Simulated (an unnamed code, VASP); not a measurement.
WS2: VASP beside the unnamed code

INCAR

```
SYSTEM = WS2
PREC = Accurate
ENCUT = 520
EDIFF = 1E-6
ISMEAR = -1
SIGMA = 0.02
LREAL = .FALSE.
LASPH = .TRUE.
NELM = 150
ALGO = Normal
ISIF = 2
LWAVE = .FALSE.
LCHARG = .TRUE.
MAGMOM = 0 0 0 0 0 0 0 0 0
LORBIT = 11
LSORBIT = .TRUE.
GGA_COMPAT = .FALSE.
LORBMOM = .TRUE.
LMAXMIX = 4
GGA = PE
LVHAR = .TRUE.
NBANDS = 39
```

The input KPOINTS:

```
Automatic mesh
0
G
  10 10 10
  0 0 0
```

The input POSCAR:

```
WS2
1.0
    1.5858866962      0.9156121110      6.2374692460
   -1.5858866962      0.9156121110      6.2374692460
    0.0000000000     -1.8312242219      6.2374692460
W S
1 2
Direct
   -0.0000115687     -0.0000115687     -0.0000115687
    0.4167981751      0.4167981751      0.4167981751
    0.2498800602      0.2498800602      0.2498800602
```

Input for the unnamed code:

```yaml
crystal:
  lattice:
    - [1.5858866962, 0.915612111, 6.237469246]
    - [-1.5858866962, 0.915612111, 6.237469246]
    - [0.0, -1.8312242219, 6.237469246]
  atoms:
    - { symbol: W, position: [-1.15687e-05, -1.15687e-05, -1.15687e-05] }
    - { symbol: S, position: [0.4167981751, 0.4167981751, 0.4167981751] }
    - { symbol: S, position: [0.2498800602, 0.2498800602, 0.2498800602] }
kpoints:
  mp_grid: { grid: [10, 10, 10] }
  band_path:
    path:
      - [0.0, 0.0, 0.0]
      - [-0.5, -0.5, -0.5]
      - [-0.5, -0.1810319754, -0.8189680246]
      - [-0.1810319754, 0.1810319754, -0.5]
      - [0.0, 0.0, -0.5]
      - [0.0, 0.3405159877, -0.3405159877]
      - [-0.3405159877, 0.0, -0.6594840123]
      - [-0.5, 0.0, -0.5]
      - [0.0, 0.174479, -0.177083]
      - [-0.1629287778, 0.1629287778, -0.5]
    npoints: 1
hamiltonian:
  xc: pbe
scf:
  occupations: { method: fermi_dirac, width: 0.02 }
  n_extra_bands: 8
magnetization:
  noncollinear: true
  spin_orbit: true
output:
  forces: true
  stress: true
  eigenvalues: true
```

Alike in both runs: task single point; functional PBE; k mesh 10 × 10 × 10; occupations fermi-dirac, width 0.02 eV; non-collinear spin, spin-orbit coupling.

```csv
,VASP,unnamed code
version,VASP 6.6.1,unnamed code
potentials or method,"VASP PAW PBE potentials, release 64 (W_sv, S)","plane waves, PAW"
plane-wave cutoff (eV),520,420
valence electrons in the cell,26,26
```

|  | VASP | unnamed code | unnamed code less VASP |
| --- | --- | --- | --- |
| pressure (GPa) | 3.5 | 3.2 | -0.28 |
| traceless stress, the component that is largest in VASP (GPa) | 0.86 | 0.93 | +0.070 |
| rms of the force components (eV/Å) | 0.104 | 0.090 | -0.0148 |

Atom by atom the forces differ by 0.015 eV/Å (rms over components).

Cost of the runs:

|  | VASP | unnamed code |
| --- | --- | --- |
| wall time | not given | 63 s |
| run on | 1 core | 2 threads |
| processor | virtual AMD Turin | Arm Neoverse N1 |
| launch command | `mpirun -np 1 vasp_ncl > vasp.out` | `dft run input.yaml --threads 2 --pin off --max-ram 2211MiB --backend cpu --events-out ev --progress --plain --runs-dir out` |

Each run was timed once on a shared host, so it is rough. A time includes anything else that the run computed. The unnamed code was a development build. These times show the scale of the cost.
